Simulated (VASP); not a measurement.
Here is a VASP 6.6.1 calculation.

File INCAR:

```
  PREC = Accurate
  ENCUT = 520
  EDIFF = 1E-6
  ISMEAR = 0
  SIGMA = 0.02
  LREAL = F
  LASPH = T
  NELM = 120
  ALGO = Normal
  ISIF = 2
  LWAVE = F
  LCHARG = F
  LDIPOL = T
  IDIPOL = 3
  DIPOL = 0.5 0.5 0.500
  GGA = PE
  IVDW = 12
  NBANDS = 11
  GGA_COMPAT = F
  NELMDL = -8
```

KPOINTS

```
Automatic mesh
0
Gamma
  12 12 1
```

Contents of POSCAR:

```
BN
1.0
    2.5081782805      0.0000000000      0.0000000000
   -1.2540891402      2.1721461081      0.0000000000
    0.0000000000      0.0000000000     28.0000000000
B N
1 1
Direct
    0.3333333333      0.6666666667      0.5000000145
    0.6666666667      0.3333333333      0.4999999855
```

Potentials or basis: VASP PAW PBE potentials, release 64 (B, N).

Run with:

```bash
$ cat potpaw_PBE.64/B/POTCAR potpaw_PBE.64/N/POTCAR > POTCAR
$ mpirun -np 1 vasp_std > vasp.out
```

Question: Estimate the band gap on the k mesh.

Answer: 4.67 eV, direct.

Question: Predict the dispersion energy per atom.

Answer: -0.077 eV.

Time and hardware: the PBE+D3(BJ) single point behind this (2 atoms in its input) needed 32 s of wall time on one MPI rank of Intel Xeon 6975P-C (Granite Rapids). The host was shared with other jobs, which can slow a run.
